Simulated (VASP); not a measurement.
# LaVSe2O in VASP: single point with PBE

Aim: the single point of LaVSe2O with PBE.

All numbers are computed with VASP 6.6.1; they aren't measurements. Logs are shortened: lines on timing, memory, paths and dates and some standing lists are left out, and cuts for length are marked.

## 1. The cell of the first run

The cell holds a disordered packing, 15 atoms: a = 7.078 Å, b = 7.078 Å, c = 7.078 Å, α = 90.00°, β = 90.00°, γ = 90.00°.

## 2. Single point, PBE, collinear spin, ferromagnetic start

The input, INCAR:

```
ALGO = Normal
EDIFF = 1E-6
ENCUT = 520
GGA = PE
GGA_COMPAT = F
ISIF = 2
ISMEAR = 0
ISPIN = 2
LASPH = T
LCHARG = F
LMAXMIX = 6
LORBIT = 11
LREAL = F
LWAVE = F
MAGMOM = 0 0 0 0 0 0 0 0 0 0 0 0 1.8 1.8 1.8
NBANDS = 80
NELM = 200
PREC = Accurate
SIGMA = 0.1
```

The input, KPOINTS:

```
k-points
0
Gamma
  1 1 1
```

The input, POSCAR:

```
LaVSe2O
1.0
    7.0779686510      0.0000000000      0.0000000000
    0.0000000000      7.0779686510      0.0000000000
    0.0000000000      0.0000000000      7.0779686510
La O Se V
3 3 6 3
Direct
    0.5838904075      0.5085141200      0.6342685623
    0.7238801488      0.2817414287      0.0596589249
    0.3027637032      0.8629512649      0.1130103903
    0.5377412910      0.7224434371     -0.1616100687
    0.2642325916      0.6169883218      0.2840282430
    0.5714431922      0.1892459639      0.8331494940
   -0.1240110042      0.1667841521      0.3882257941
    0.1486792400      0.1975565404      0.9033498614
    0.4337932465      0.2195556489      0.3718815567
    0.8919030744      0.5331923870      0.8229031926
    0.7716569922      0.7455109312      0.3982357282
    0.2151165221      0.7739628798      0.6834705321
    0.9717030887      0.0487437875      0.6864165751
    1.0794857079      0.5689410618      0.4382155606
    0.5425340503      0.9781087401      0.6583031417
```

Potentials or basis: VASP PAW PBE potentials, release 64 (La, O, Se, V_sv).

On the command line:

```sh
cat potpaw_PBE.64/La/POTCAR potpaw_PBE.64/O/POTCAR potpaw_PBE.64/Se/POTCAR potpaw_PBE.64/V_sv/POTCAR > POTCAR
mpirun -np 1 vasp_gam > vasp.out
```

OUTCAR:

```text
EDIFF = 1E-6
   ENCUT = 520
   GGA = PE
   ISIF = 2
   ISMEAR = 0
   ISPIN = 2
   LASPH = T
   LORBIT = 11
   LREAL = F
   NELM = 200
   PREC = Accurate

 ion  position               nearest neighbor table
   1  0.584  0.509  0.634-   4 2.12  10 2.56   6 2.66  11 2.71   9 2.96  12 3.23   2 3.55
   2  0.724  0.282  0.060-   6 2.04   7 2.69  10 2.72   9 3.05   1 3.55
   3  0.303  0.863  0.113-   5 2.14   4 2.74   8 3.00  12 3.17
   4  0.538  0.722  0.838-   1 2.12  15 2.21   3 2.74
   5  0.264  0.617  0.284-  14 1.74   3 2.14
   6  0.571  0.189  0.833-  15 1.95   2 2.04   1 2.66
   7  0.876  0.167  0.388-  13 2.37   2 2.69
   8  0.149  0.198  0.903-  13 2.24   3 3.00
   9  0.434  0.220  0.372-  15 2.76   1 2.96   2 3.05
  10  0.892  0.533  0.823-   1 2.56   2 2.72
  11  0.772  0.746  0.398-  14 2.53   1 2.71
  12  0.215  0.774  0.683-  14 2.46  13 2.60  15 2.74   3 3.17   1 3.23
  13  0.972  0.049  0.686-   8 2.24   7 2.37  12 2.60
  14  0.079  0.569  0.438-   5 1.74  12 2.46  11 2.53
  15  0.543  0.978  0.658-   6 1.95   4 2.21  12 2.74   9 2.76

  LATTYP: Found a simple cubic cell.
 ALAT       =     7.0779686510

  Lattice vectors:

 A1 = (   7.0779686510,   0.0000000000,   0.0000000000)
 A2 = (   0.0000000000,   7.0779686510,   0.0000000000)
 A3 = (   0.0000000000,   0.0000000000,   7.0779686510)

Analysis of symmetry for initial positions (statically):
=====================================================================
 Subroutine PRICEL returns:
 Original cell was already a primitive cell.

 Routine SETGRP: Setting up the symmetry group for a
 simple cubic supercell.

 Subroutine GETGRP returns: Found  1 space group operations
 (whereof  1 operations were pure point group operations)
 out of a pool of 48 trial point group operations.

The static configuration has the point symmetry C_1 .

Analysis of symmetry for dynamics (positions and initial velocities):
=====================================================================
 Subroutine PRICEL returns:
 Original cell was already a primitive cell.

 Routine SETGRP: Setting up the symmetry group for a
 simple cubic supercell.

 Subroutine GETGRP returns: Found  1 space group operations
[... 262 lines left out ...]
      3     -58.1487      1.00000
      4     -33.2453      1.00000
      5     -32.3662      1.00000
      6     -32.3410      1.00000
[... 67 lines left out ...]
     74       6.9284      0.00000
     75       6.9707      0.00000
 [bands above 75 left out]

------------------------ aborting loop because EDIFF is reached ----------------------------------------

  FORCE on cell =-STRESS in cart. coord.  units (eV):
  Direction    XX          YY          ZZ          XY          YZ          ZX
  --------------------------------------------------------------------------------------
  -------------------------------------------------------------------------------------
  Total       18.3274397      5.9595566     12.6627857      2.6120468     -6.0880090     10.7432042
  in kB       82.8107043     26.9276606     57.2155314     11.8022724    -27.5080601     48.5420941
  external PRESSURE =      55.6512987 kB  Pullay stress =       0.0000000 kB

 VOLUME and BASIS-vectors are now :
 -----------------------------------------------------------------------------
  energy-cutoff  :      520.00
  volume of cell :      354.59
      direct lattice vectors                 reciprocal lattice vectors
     7.077968651  0.000000000  0.000000000     0.141283474  0.000000000  0.000000000
     0.000000000  7.077968651  0.000000000     0.000000000  0.141283474  0.000000000
     0.000000000  0.000000000  7.077968651     0.000000000  0.000000000  0.141283474

 POSITION                                       TOTAL-FORCE (eV/Angst)
 -----------------------------------------------------------------------------------
      4.13276      3.59925      4.48933        -3.213066     -1.845775     -0.993272
      5.12360      1.99416      0.42226        -0.071695      0.551870      0.588340
      2.14295      6.10794      0.79988         0.888159      0.157531     -1.031074
      3.80612      5.11343      5.93410        -0.151191      2.363517      1.373753
      1.87023      4.36702      2.01034         0.034132     -0.103024     -0.515769
      4.04466      1.33948      5.89701        -0.506826     -1.132946     -1.759415
      6.20022      1.18049      2.74785         2.530249      0.328590      2.682243
      1.05235      1.39830      6.39388         0.008651      0.637783      0.781005
      3.07037      1.55401      2.63217        -0.686446     -1.090627     -0.639905
      6.31286      3.77392      5.82448         3.608385      0.996220      0.688466
      5.46176      5.27670      2.81870        -0.073351      0.936985     -1.063645
      1.52259      5.47809      4.83758        -0.459648      1.215027     -0.517165
      6.87768      0.34501      4.85844         0.010339     -1.803709     -0.983093
      0.56260      4.02695      3.10168        -1.340268     -0.664471      1.219296
      3.84004      6.92302      4.65945        -0.577425     -0.546968      0.170235
 -----------------------------------------------------------------------------------
    total drift:                                0.000752     -0.001071     -0.002440

  FREE ENERGIE OF THE ION-ELECTRON SYSTEM (eV)
  ---------------------------------------------------
  free  energy   TOTEN  =       -93.4922909293 eV

  energy  without entropy=      -93.4467827225  energy(sigma->0) =      -93.46953683

 total charge

# of ion       s       p       d       f       tot
--------------------------------------------------
    1        2.033   5.656   0.886   0.326   8.901
    2        2.021   5.652   0.900   0.320   8.894
    3        1.998   5.661   0.616   0.250   8.525
    4        1.580   3.388   0.000   0.000   4.968
    5        1.590   3.452   0.000   0.000   5.042
    6        1.582   3.458   0.000   0.000   5.040
    7        1.465   2.413   0.032   0.000   3.910
    8        1.472   2.404   0.035   0.000   3.911
    9        1.447   2.414   0.014   0.000   3.875
   10        1.478   2.440   0.036   0.000   3.954
   11        1.449   2.402   0.028   0.000   3.879
   12        1.466   2.366   0.048   0.000   3.880
   13        2.243   6.134   3.086   0.000  11.462
   14        2.235   6.165   3.110   0.000  11.510
   15        2.185   6.121   2.964   0.000  11.270
--------------------------------------------------
tot         26.244  60.127  11.756   0.896  99.023

 magnetization (x)

# of ion       s       p       d       f       tot
--------------------------------------------------
    1        0.001  -0.002   0.002   0.003   0.004
    2        0.004  -0.002   0.031   0.006   0.038
    3       -0.000  -0.002   0.012   0.012   0.022
    4        0.000  -0.016   0.000   0.000  -0.016
    5       -0.002  -0.047   0.000   0.000  -0.049
    6       -0.000  -0.004   0.000   0.000  -0.004
    7       -0.005  -0.189   0.010   0.000  -0.183
    8       -0.005  -0.130   0.007   0.000  -0.128
    9       -0.001  -0.120   0.003   0.000  -0.118
   10       -0.001  -0.101   0.001   0.000  -0.102
   11       -0.001  -0.094   0.008   0.000  -0.088
   12        0.000  -0.099   0.011   0.000  -0.088
   13        0.053   0.023   1.864   0.000   1.940
   14        0.033   0.016   1.736   0.000   1.785
   15        0.029   0.027   2.058   0.000   2.114
--------------------------------------------------
tot          0.104  -0.740   5.742   0.020   5.127
```

It took 9.7 min on 1 thread of Intel Xeon (Emerald Rapids), shared host; peak memory 0.54 GiB.

What came out:

```
Free energy                                           : -93.4923 eV
Pressure                                              : 5.6 GPa
Largest force                                         : 3.836 eV/Å
Net moment                                            : 6.00 μB per cell
Site moments                                          : La +0.00, +0.04, +0.02; O -0.02, -0.05, -0.00; Se -0.18, -0.13, -0.12, -0.10, -0.09 (each value once); V +1.94, +1.78, +2.11 μB
Valence electrons inside the program's atomic spheres : La 8.90, 8.89, 8.53; O 4.97, 5.04 (each value once); Se 3.91, 3.88, 3.95 (each value once); V 11.46, 11.51, 11.27
```

Forces on the atoms (eV/Å):
```
La  -3.213 -1.846 -0.993
La  -0.072  0.552  0.588
La   0.888  0.158 -1.031
O   -0.151  2.364  1.374
O    0.034 -0.103 -0.516
O   -0.507 -1.133 -1.759
Se   2.530  0.329  2.682
Se   0.009  0.638  0.781
Se  -0.686 -1.091 -0.640
Se   3.608  0.996  0.688
Se  -0.073  0.937 -1.064
Se  -0.460  1.215 -0.517
V    0.010 -1.804 -0.983
V   -1.340 -0.664  1.219
V   -0.577 -0.547  0.170
```

Levels at points of the mesh, in eV from the Fermi level:
Spin up:
| k point | band 64 | band 65 | band 66 | band 67 | band 68 | band 69 |
| --- | --- | --- | --- | --- | --- | --- |
| (0.00, 0.00, 0.00) | -0.39 | -0.28 | -0.05 | 0.05 | 0.16 | 0.26 |
Spin down:
| k point | band 58 | band 59 | band 60 | band 61 | band 62 | band 63 |
| --- | --- | --- | --- | --- | --- | --- |
| (0.00, 0.00, 0.00) | -1.05 | -0.74 | -0.40 | 0.55 | 0.81 | 1.05 |

Caveat: the k points lie up to 0.89 Å⁻¹ apart, too coarse for converged energies, forces and pressures; spin-orbit coupling is left out, which moves the levels of the heavy elements.
